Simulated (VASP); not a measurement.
# RuS (Imm2) in VASP: single point with PBE

Aim: the single point of RuS with PBE.

All numbers are computed with VASP 6.6.1; they aren't measurements. Logs are shortened: lines on timing, memory, paths and dates and some standing lists are left out, and cuts for length are marked.

### 1 The cell of the first run

Symmetry: Imm2, No. 44, orthorhombic system. Conventional cell: a = 3.678 Å, b = 3.678 Å, c = 5.201 Å, α = 90.00°, β = 90.00°, γ = 90.00°. Within 2.8 Å of Ru (site symmetry mm2) lie 4 S at 2.14 to 2.37 Å. S (site symmetry mm2) has 4 Ru at 2.14 to 2.37 Å within 2.8 Å.

### 2 Single point, PBE (atom 1 (Ru) moved 0.2 Å along y)

Input file INCAR:

```
PREC = Accurate ; ENCUT = 520
EDIFF = 1E-6 ; ISMEAR = 0
SIGMA = 0.05 ; LREAL = F
LASPH = T ; NELM = 100
ALGO = Normal ; ISIF = 2
LWAVE = F ; LCHARG = F
GGA = PE ; NBANDS = 17
```

Input file KPOINTS:

```
Automatic mesh
0
Gamma
  10 10 10
```

Input file POSCAR:

```
RuS
1.0
    0.0000000000      2.6005202394      2.6005202394
    2.6005202394      0.0000000000      2.6005202394
    2.6005202394      2.6005202394      0.0000000000
Ru S
1 1
Direct
    0.0384538442     -0.0384538442      0.0384538442
    0.2500000000      0.2500000000      0.2500000000
```

Potentials or basis: VASP PAW PBE potentials, release 64 (Ru_pv, S).

Started as:

```
$ cat potpaw_PBE.64/Ru_pv/POTCAR potpaw_PBE.64/S/POTCAR > POTCAR
$ mpirun -np 1 vasp_std > vasp.out
```

OUTCAR:

```text
PREC = Accurate
   ENCUT = 520
   EDIFF = 1E-6
   ISMEAR = 0
   LREAL = F
   LASPH = T
   NELM = 100
   ISIF = 2
   GGA = PE

 ion  position               nearest neighbor table
   1  0.038  0.962  0.038-   2 2.14   2 2.14   2 2.37   2 2.37
   2  0.250  0.250  0.250-   1 2.14   1 2.14   1 2.37   1 2.37

  LATTYP: Found a face centered cubic cell.
 ALAT       =     5.2010404788

  Lattice vectors:

 A1 = (   0.0000000000,   2.6005202394,   2.6005202394)
 A2 = (   2.6005202394,   0.0000000000,   2.6005202394)
 A3 = (   2.6005202394,   2.6005202394,   0.0000000000)

Analysis of symmetry for initial positions (statically):
=====================================================================
 Subroutine PRICEL returns:
 Original cell was already a primitive cell.

 Routine SETGRP: Setting up the symmetry group for a
 face centered cubic supercell.

 Subroutine GETGRP returns: Found  4 space group operations
 (whereof  4 operations were pure point group operations)
 out of a pool of 48 trial point group operations.

The static configuration has the point symmetry C_2v.

Analysis of symmetry for dynamics (positions and initial velocities):
=====================================================================
 Subroutine PRICEL returns:
 Original cell was already a primitive cell.

 Routine SETGRP: Setting up the symmetry group for a
 face centered cubic supercell.

 Subroutine GETGRP returns: Found  4 space group operations
 (whereof  4 operations were pure point group operations)
 out of a pool of 48 trial point group operations.

The dynamic configuration has the point symmetry C_2v.

 Subroutine INISYM returns: Found  4 space group operations
 (whereof  4 operations are pure point group operations),
 and found     1 'primitive' translations

----------------------------------------------------------------------------------------

                                     Primitive cell

  volume of cell :      35.1731

  direct lattice vectors                    reciprocal lattice vectors
     0.000000000  2.600520239  2.600520239    -0.192269221  0.192269221  0.192269221
     2.600520239  0.000000000  2.600520239     0.192269221 -0.192269221  0.192269221
     2.600520239  2.600520239  0.000000000     0.192269221  0.192269221 -0.192269221

  length of vectors
     3.677690992  3.677690992  3.677690992     0.333020059  0.333020059  0.333020059

  position of ions in fractional coordinates (direct lattice)
[... 72 lines left out ...]
   ICHARG =      2    charge: 1-file 2-atom 10-const
   ISPIN  =      1    spin polarized calculation?
   LNONCOLLINEAR =      F non collinear calculations
   LSORBIT =      F    spin-orbit coupling
   LASPH  =      T    aspherical Exc in radial PAW
   ENCUT  =  520.0 eV  38.22 Ry    6.18 a.u.   6.84  6.84  6.84*2*pi/ulx,y,z
   NELM   =    100;   NELMIN=  2; NELMDL= -5     # of ELM steps
   EDIFF  = 0.1E-05   stopping-criterion for ELM
   LREAL  =      F    real-space projection
   EDIFFG = 0.1E-04   stopping-criterion for IOM
   NSW    =      0    number of steps for IOM
   IBRION =     -1    ionic relax: 0-MD 1-quasi-New 2-CG
   NFREE  =      0    steps in history (QN), initial steepest desc. (CG)
   ISIF   =      2    stress and relaxation
   ISYM   =      2    0-nonsym 1-usesym 2-fastsym
   POTIM  = 0.5000    time-step for ionic-motion
   TEBEG  =    0.0;   TEEND  =   0.0 temperature during run
   PSTRESS=    0.0 pullay stress
   NELECT =      20.0000    total number of electrons
   NUPDOWN=      -1.0000    fix difference up-down
   EMIN   =  10.00;   EMAX   =-10.00  energy-range for DOS
   EFERMI =   0.00;   METHOD = LEGACY
   ISMEAR =     0;   SIGMA  =   0.05  broadening in eV -4-tet -1-fermi 0-gaus
   EFERMI_NEDOS =   21; number of points for ismear=-14 and -15
   IALGO  =     38    algorithm
   IMIX   =      4    mixing-type and parameters
     AMIX     =   0.40;   BMIX     =  1.00
     AMIX_MAG =   1.60;   BMIX_MAG =  1.00
  volume/ion in A,a.u.               =      17.59       118.68
  Fermi-wavevector in a.u.,A,eV,Ry     =   1.356276  2.562989 25.027690  1.839483
  Thomas-Fermi vector in A             =   2.483292
   LORBIT       =      0    0 simple, 1 ext, 2 COOP (PROOUT), +10 PAW based schemes
   GGA     = PE    functional components
   LHFCALC =     F    Hartree Fock is set to
   AEXX    =    0.0000 exact exchange contribution
   IVDW    =     0    specifies the selected vdW correction
   LEPSILON=     F    determine dielectric tensor
   LRPA    =     F    only Hartree local field effects (RPA)
 non-spin polarized calculation
 Gauss-broadening in eV      SIGMA  =   0.05
  energy-cutoff  :      520.00
  volume of cell :       35.17
 maximum number of plane-waves:       962
   NGX = 13   NGY = 13   NGZ = 13

 number of electron      19.9999999 magnetization

 Free energy of the ion-electron system (eV)
  ---------------------------------------------------
  ext. energy  EPLUGINS =         0.00000000
  ---------------------------------------------------
  free energy    TOTEN  =       -13.36564167 eV

  energy without entropy =      -13.36336185  energy(sigma->0) =      -13.36450176

 E-fermi :   8.1283     XC(G=0): -11.1399

 val. band max:        8.1223524549   @ k =   0.2000   0.1000   0.4000
 cond. band min:       8.1320527771   @ k =   0.2000   0.5000  -0.2000
 fundamental gap:      0.0097003222
 Fermi energy:         8.1283149981

 k-point     1 :       0.0000    0.0000    0.0000
  band No.  band energies     occupation
      1     -34.9760      2.00000
      2     -34.7325      2.00000
      3     -34.5880      2.00000
      4      -7.3242      2.00000
      5       1.5662      2.00000
      6       1.8151      2.00000
[... 457 lines left out ...]
      4      -6.6051      2.00000
      5       1.4725      2.00000
      6       2.0669      2.00000
[... 9 lines left out ...]
     16      17.6492      0.00000
     17      19.2958      0.00000

 [... further k-points ...]
[... 5 lines left out ...]
  --------------------------------------------------------------------------------------
  -------------------------------------------------------------------------------------
  Total        0.9693876      0.4320597      0.9693876     -0.0000000      0.0000000      2.6104046
  in kB       44.1567745     19.6808392     44.1567745     -0.0000000      0.0000000    118.9070739
  external PRESSURE =      35.9981294 kB  Pullay stress =       0.0000000 kB

 VOLUME and BASIS-vectors are now :
 -----------------------------------------------------------------------------
  energy-cutoff  :      520.00
  volume of cell :       35.17
      direct lattice vectors                 reciprocal lattice vectors
     0.000000000  2.600520239  2.600520239    -0.192269221  0.192269221  0.192269221
     2.600520239  0.000000000  2.600520239     0.192269221 -0.192269221  0.192269221
     2.600520239  2.600520239  0.000000000     0.192269221  0.192269221 -0.192269221

 POSITION                                       TOTAL-FORCE (eV/Angst)
 -----------------------------------------------------------------------------------
      2.60052      0.20000      2.60052         0.000000     -2.954580      0.000000
      1.30026      1.30026      1.30026        -0.000000      2.954580     -0.000000
 -----------------------------------------------------------------------------------
    total drift:                               -0.000002     -0.000223     -0.000002

  FREE ENERGIE OF THE ION-ELECTRON SYSTEM (eV)
  ---------------------------------------------------
  free  energy   TOTEN  =       -13.3656416674 eV

  energy  without entropy=      -13.3633618489  energy(sigma->0) =      -13.36450176
```

Wall time 3.1 min (1 thread of AMD EPYC 7R43 (Zen 3), shared host); peak memory 0.19 GiB.

Results:

```yaml
Free_energy: -13.3656 eV
Pressure: 3.6 GPa
Largest_force: 2.955 eV/Å
Band_gap_on_the_k_mesh: zero (bands 10 and 11 overlap by 2.81 eV)
```

Forces on the atoms (eV/Å):
```
Ru   0.000 -2.955  0.000
S    0.000  2.955  0.000
```

Levels at points of the mesh, in eV from the Fermi level:
| k point | band 8 | band 9 | band 10 | band 11 | band 12 | band 13 |
| --- | --- | --- | --- | --- | --- | --- |
| (0.00, 0.00, 0.00) | -2.19 | -1.98 | 1.74 | 2.51 | 3.98 | 4.15 |
| (0.50, 0.00, 0.00) | -1.96 | -1.49 | -0.84 | 1.82 | 2.15 | 4.31 |
| (0.00, 0.50, 0.00) | -2.28 | -1.73 | -1.65 | 0.62 | 1.27 | 4.60 |
| (0.50, 0.50, 0.00) | -2.69 | -1.40 | -0.91 | -0.63 | -0.33 | 5.91 |
| (0.50, 0.00, 0.50) | -2.74 | -1.36 | -0.92 | -0.80 | 0.02 | 5.96 |

Caveat: the cell differs from its parent crystal (atom 1 (Ru) moved 0.2 Å along y); the cell stands under pressure; forces of over 1 eV/Å act on the atoms, so gaps and moduli don't describe the material at rest.
